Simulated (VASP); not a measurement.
# Sr (P6_3/mmc) in VASP: single point with PBE

Aim: the single point of Sr with PBE.

Program: VASP 6.6.1. These are calculated values, not measurements. Logs are shortened: lines on timing, memory, paths and dates and some standing lists are left out, and cuts for length are marked.

## 1. The cell of the first run

The structure is hexagonal, space group P6_3/mmc (No. 194). The conventional cell has a = 4.264 Å, b = 4.264 Å, c = 13.976 Å, α = 90.00°, β = 90.00°, γ = 120.00°. Within 5.6 Å of Sr (site symmetry -3m) lie 12 Sr at 4.26 to 4.27 Å. Sr (site symmetry -6m2) has 12 Sr at 4.26 to 4.27 Å within 5.6 Å.

## 2. Single point, PBE

File INCAR:

```
ALGO = Fast
EDIFF = 1E-7
ENCUT = 520
GGA = PE
ISIF = 2
ISMEAR = 0
LASPH = T
LCHARG = F
LREAL = F
LWAVE = F
NBANDS = 28
NELM = 60
PREC = Accurate
SIGMA = 0.1
```

File KPOINTS:

```
k-points
0
Gamma
  12 12 4
```

File POSCAR:

```
Sr
1.0
    4.2644719979      0.0000000000      0.0000000000
   -2.1322359990      3.6931410839      0.0000000000
    0.0000000000      0.0000000000     13.9755408324
Sr
4
Direct
    0.0000000000      0.0000000000      0.0000000000
    0.3333333333      0.6666666667      0.2500000000
    0.0000000000      0.0000000000      0.5000000000
    0.6666666667      0.3333333333      0.7500000000
```

Potentials or basis: VASP PAW PBE potentials, release 64 (Sr_sv).

On the command line:

```console
> cat potpaw_PBE.64/Sr_sv/POTCAR > POTCAR
> mpirun -np 1 vasp_std > vasp.out
```

OUTCAR:

```text
EDIFF = 1E-7
   ENCUT = 520
   GGA = PE
   ISIF = 2
   ISMEAR = 0
   LASPH = T
   LREAL = F
   NELM = 60
   PREC = Accurate

 ion  position               nearest neighbor table
   1  0.000  0.000  0.000-   2 4.27   4 4.27   4 4.27   2 4.27   4 4.27   2 4.27
   2  0.333  0.667  0.250-   1 4.27   3 4.27   1 4.27   3 4.27   1 4.27   3 4.27
   3  0.000  0.000  0.500-   2 4.27   4 4.27   4 4.27   2 4.27   4 4.27   2 4.27
   4  0.667  0.333  0.750-   1 4.27   3 4.27   1 4.27   3 4.27   1 4.27   3 4.27

  LATTYP: Found a hexagonal cell.
 ALAT       =     4.2644719979
 C/A-ratio  =     3.2772030955

  Lattice vectors:

 A1 = (   4.2644719979,   0.0000000000,   0.0000000000)
 A2 = (  -2.1322359990,   3.6931410839,   0.0000000000)
 A3 = (   0.0000000000,   0.0000000000,  13.9755408324)

Analysis of symmetry for initial positions (statically):
=====================================================================
 Subroutine PRICEL returns:
 Original cell was already a primitive cell.

 Routine SETGRP: Setting up the symmetry group for a
 hexagonal supercell.

 Subroutine GETGRP returns: Found 24 space group operations
 (whereof 12 operations were pure point group operations)
 out of a pool of 24 trial point group operations.

The static configuration has the point symmetry D_3d.
 The point group associated with its full space group is D_6h.

Analysis of symmetry for dynamics (positions and initial velocities):
=====================================================================
 Subroutine PRICEL returns:
 Original cell was already a primitive cell.

 Routine SETGRP: Setting up the symmetry group for a
 hexagonal supercell.

 Subroutine GETGRP returns: Found 24 space group operations
 (whereof 12 operations were pure point group operations)
 out of a pool of 24 trial point group operations.

The dynamic configuration has the point symmetry D_3d.
 The point group associated with its full space group is D_6h.

 Subroutine INISYM returns: Found 24 space group operations
 (whereof 12 operations are pure point group operations),
 and found     1 'primitive' translations

----------------------------------------------------------------------------------------

                                     Primitive cell

  volume of cell :     220.1049

  direct lattice vectors                    reciprocal lattice vectors
     4.264471998  0.000000000  0.000000000     0.234495619  0.135386109  0.000000000
    -2.132235999  3.693141084  0.000000000     0.000000000  0.270772217  0.000000000
     0.000000000  0.000000000 13.975540832     0.000000000  0.000000000  0.071553582

  length of vectors
     4.264471998  4.264471998 13.975540832     0.270772217  0.270772217  0.071553582

  position of ions in fractional coordinates (direct lattice)
     0.000000000  0.000000000  0.000000000
     0.333333333  0.666666667  0.250000000
     0.000000000  0.000000000  0.500000000
     0.666666667  0.333333333  0.750000000

  ion indices of the primitive-cell ions
   primitive index   ion index
                 1           1
                 2           2
                 3           3
                 4           4

----------------------------------------------------------------------------------------

 KPOINTS: k-points

Automatic generation of k-mesh.
 Grid dimensions read from file:
 generate k-points for:   12   12    4

 Generating k-lattice:

  Cartesian coordinates                     Fractional coordinates (reciprocal lattice)
     0.019541302  0.011282176  0.000000000     0.083333333  0.000000000  0.000000000
     0.000000000  0.022564351  0.000000000     0.000000000  0.083333333  0.000000000
     0.000000000  0.000000000  0.017888395     0.000000000  0.000000000  0.250000000

  Length of vectors
     0.022564351  0.022564351  0.017888395

  Shift w.r.t. Gamma in fractional coordinates (k-lattice)
     0.000000000  0.000000000  0.000000000

 Subroutine IBZKPT returns following result:
 ===========================================

 Found     57 irreducible k-points:

 Following reciprocal coordinates:
            Coordinates               Weight
  0.000000  0.000000  0.000000      1.000000
  0.083333 -0.000000  0.000000      6.000000
  0.166667  0.000000  0.000000      6.000000
  0.250000 -0.000000  0.000000      6.000000
  0.333333 -0.000000  0.000000      6.000000
  0.416667 -0.000000  0.000000      6.000000
[... 16 lines left out ...]
  0.250000 -0.000000  0.250000     12.000000
  0.333333 -0.000000  0.250000     12.000000
 [... further k-points ...]
   k-points           NKPTS =     57   k-points in BZ     NKDIM =     57   number of bands    NBANDS=     28
   number of dos      NEDOS =    301   number of ions     NIONS =      4
   total plane-waves  NPLWV = 110592
   dimension x,y,z NGX =    32 NGY =   32 NGZ =  108
   dimension x,y,z NGXF=    64 NGYF=   64 NGZF=  216
   ions per type =               4
   NGX,Y,Z   is equivalent  to a cutoff of  12.47, 12.47, 12.85 a.u.
   NGXF,Y,Z  is equivalent  to a cutoff of  24.95, 24.95, 25.69 a.u.
 SYSTEM =  unknown system
   PREC   = accura    normal or accurate (medium, high low for compatibility)
   ISTART =      0    job   : 0-new  1-cont  2-samecut
   ICHARG =      2    charge: 1-file 2-atom 10-const
   ISPIN  =      1    spin polarized calculation?
   LNONCOLLINEAR =      F non collinear calculations
   LSORBIT =      F    spin-orbit coupling
   LASPH  =      T    aspherical Exc in radial PAW
   ENCUT  =  520.0 eV  38.22 Ry    6.18 a.u.   7.93  7.93 25.99*2*pi/ulx,y,z
   NELM   =     60;   NELMIN=  2; NELMDL= -5     # of ELM steps
   EDIFF  = 0.1E-06   stopping-criterion for ELM
   LREAL  =      F    real-space projection
   EDIFFG = 0.1E-05   stopping-criterion for IOM
   NSW    =      0    number of steps for IOM
   IBRION =     -1    ionic relax: 0-MD 1-quasi-New 2-CG
   NFREE  =      0    steps in history (QN), initial steepest desc. (CG)
   ISIF   =      2    stress and relaxation
   ISYM   =      2    0-nonsym 1-usesym 2-fastsym
   POTIM  = 0.5000    time-step for ionic-motion
   TEBEG  =    0.0;   TEEND  =   0.0 temperature during run
   PSTRESS=    0.0 pullay stress
   NELECT =      40.0000    total number of electrons
   NUPDOWN=      -1.0000    fix difference up-down
   EMIN   =  10.00;   EMAX   =-10.00  energy-range for DOS
   EFERMI =   0.00;   METHOD = LEGACY
   ISMEAR =     0;   SIGMA  =   0.10  broadening in eV -4-tet -1-fermi 0-gaus
   EFERMI_NEDOS =   21; number of points for ismear=-14 and -15
   IALGO  =     68    algorithm
   IMIX   =      4    mixing-type and parameters
     AMIX     =   0.40;   BMIX     =  1.00
     AMIX_MAG =   1.60;   BMIX_MAG =  1.00
  volume/ion in A,a.u.               =      55.03       371.34
  Fermi-wavevector in a.u.,A,eV,Ry     =   0.927296  1.752335 11.699340  0.859877
  Thomas-Fermi vector in A             =   2.053350
   LORBIT       =      0    0 simple, 1 ext, 2 COOP (PROOUT), +10 PAW based schemes
   GGA     = PE    functional components
   LHFCALC =     F    Hartree Fock is set to
   AEXX    =    0.0000 exact exchange contribution
   IVDW    =     0    specifies the selected vdW correction
   LEPSILON=     F    determine dielectric tensor
   LRPA    =     F    only Hartree local field effects (RPA)
 non-spin polarized calculation
 RMM-DIIS sequential band-by-band and
 Gauss-broadening in eV      SIGMA  =   0.10
  energy-cutoff  :      520.00
  volume of cell :      220.10
 maximum number of plane-waves:      5970
 NGX is ok and might be reduce to    32
   NGX = 15   NGY = 15   NGZ = 51

 number of electron      40.0000000 magnetization

 Free energy of the ion-electron system (eV)
  ---------------------------------------------------
  ext. energy  EPLUGINS =         0.00000000
  ---------------------------------------------------
  free energy    TOTEN  =        -6.55541683 eV

  energy without entropy =       -6.53063804  energy(sigma->0) =       -6.54302743

 E-fermi :   1.6003     XC(G=0):  -7.3484

 val. band max:        1.5999638855   @ k =   0.1667   0.0000   0.0000
 cond. band min:       1.6023391788   @ k =   0.1667   0.1667   0.0000
 fundamental gap:      0.0023752933
 Fermi energy:         1.6002690668

 k-point     1 :       0.0000    0.0000    0.0000
  band No.  band energies     occupation
      1     -35.0352      2.00000
      2     -35.0296      2.00000
      3     -35.0270      2.00000
      4     -35.0213      2.00000
      5     -17.1149      2.00000
      6     -17.0221      2.00000
[... 20 lines left out ...]
     27       3.8909      0.00000
     28       4.0263      0.00000

 k-point     2 :       0.0833   -0.0000    0.0000
  band No.  band energies     occupation
      1     -35.0344      2.00000
      2     -35.0290      2.00000
      3     -35.0263      2.00000
      4     -35.0209      2.00000
      5     -17.1106      2.00000
      6     -17.0232      2.00000
[... 20 lines left out ...]
     27       3.8882      0.00000
     28       3.9722      0.00000

 k-point     3 :       0.1667    0.0000    0.0000
  band No.  band energies     occupation
      1     -35.0321      2.00000
      2     -35.0273      2.00000
      3     -35.0246      2.00000
      4     -35.0198      2.00000
      5     -17.0984      2.00000
      6     -17.0296      2.00000
[... 20 lines left out ...]
     27       3.9155      0.00000
     28       4.1021      0.00000

 k-point     4 :       0.2500   -0.0000    0.0000
  band No.  band energies     occupation
      1     -35.0288      2.00000
      2     -35.0249      2.00000
      3     -35.0223      2.00000
      4     -35.0184      2.00000
      5     -17.0812      2.00000
      6     -17.0495      2.00000
[... 578 lines left out ...]
     27       3.8620      0.00000
     28       4.0599      0.00000

 k-point    23 :       0.2500   -0.0000    0.2500
  band No.  band energies     occupation
      1     -35.0285      2.00000
      2     -35.0260      2.00000
      3     -35.0213      2.00000
      4     -35.0187      2.00000
      5     -17.0789      2.00000
      6     -17.0613      2.00000
[... 20 lines left out ...]
     27       3.6833      0.00000
     28       3.8047      0.00000

 k-point    24 :       0.3333   -0.0000    0.2500
  band No.  band energies     occupation
      1     -35.0251      2.00000
      2     -35.0233      2.00000
      3     -35.0193      2.00000
      4     -35.0174      2.00000
      5     -17.0849      2.00000
      6     -17.0730      2.00000
[... 20 lines left out ...]
     27       3.3889      0.00000
     28       3.6128      0.00000

 [... further k-points ...]
[... 5 lines left out ...]
  --------------------------------------------------------------------------------------
  -------------------------------------------------------------------------------------
  Total        0.0054568      0.0054568      0.0077690     -0.0000000      0.0000000      0.0000000
  in kB        0.0397209      0.0397209      0.0565519     -0.0000000      0.0000000      0.0000000
  external PRESSURE =       0.0453312 kB  Pullay stress =       0.0000000 kB

 VOLUME and BASIS-vectors are now :
 -----------------------------------------------------------------------------
  energy-cutoff  :      520.00
  volume of cell :      220.10
      direct lattice vectors                 reciprocal lattice vectors
     4.264471998  0.000000000  0.000000000     0.234495619  0.135386109  0.000000000
    -2.132235999  3.693141084  0.000000000     0.000000000  0.270772217  0.000000000
     0.000000000  0.000000000 13.975540832     0.000000000  0.000000000  0.071553582

 POSITION                                       TOTAL-FORCE (eV/Angst)
 -----------------------------------------------------------------------------------
      0.00000      0.00000      0.00000        -0.000000      0.000000     -0.000000
     -0.00000      2.46209      3.49389         0.000000     -0.000000     -0.000000
      0.00000      0.00000      6.98777         0.000000      0.000000     -0.000000
      2.13224      1.23105     10.48166        -0.000000      0.000000      0.000000
 -----------------------------------------------------------------------------------
    total drift:                               -0.000000      0.000000      0.000000

  FREE ENERGIE OF THE ION-ELECTRON SYSTEM (eV)
  ---------------------------------------------------
  free  energy   TOTEN  =        -6.5554168286 eV

  energy  without entropy=       -6.5306380398  energy(sigma->0) =       -6.54302743
```

It took 4.6 min on 1 thread of Intel Xeon 6975P-C (Granite Rapids), shared host; peak memory 0.48 GiB.

Results:

```
Free energy            : -6.5554 eV
Pressure               : 0.0 GPa
Band gap on the k mesh : zero (band 20 reaches 1.75 eV, above the bottom of band 21 at 1.55 eV)
```
